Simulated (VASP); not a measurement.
## GaN: single point with LDA

System: GaN, a slab with vacuum.

```
CELL_PARAMETERS angstrom
3.22100 0.00000 0.00000
-1.61050 2.78947 0.00000
0.00000 0.00000 28.00000
ATOMIC_POSITIONS crystal
Ga 0.33333 0.66667 0.51786
N 0.66667 0.33333 0.48214
```

```
Program                : VASP 6.6.1
Task                   : single point
Functional             : LDA
Potentials or basis    : VASP PAW LDA potentials, release 64 (Ga_d, N)
Cutoff                 : 520 eV
k mesh                 : 12 × 12 × 1
Occupations            : gaussian, width 0.02 eV
Spin                   : no spin polarisation
Dipole correction      : yes
Further INCAR settings : ALGO = Normal; EDIFF = 1e-06; NBANDS = 16; NELMDL = -8
```

| Property | Result |
| --- | --- |
| Largest force | 5.465 eV/Å |
| Band gap on the k mesh | zero (filled and empty bands touch) |

Forces in eV/Å, atoms in the order of the input:
```
Ga   0.000  0.000 -5.465
N    0.000  0.000  5.465
```

Levels at points of the mesh, in eV from the Fermi level:
```tsv
k point	band 5	band 6	band 7	band 8	band 9	band 10	band 11	band 12	band 13	band 14
(0.00, 0.00, 0.00)	-14.27	-13.58	-5.15	-0.06	0.00	0.00	2.74	3.42	4.15	5.09
(0.50, 0.00, 0.00)	-14.15	-11.81	-5.43	-2.00	-1.07	0.51	3.15	6.62	7.40	8.04
```

Wall time 98 s on 1 thread of Intel Xeon 8481C (shared host), peak memory 0.3 GiB.
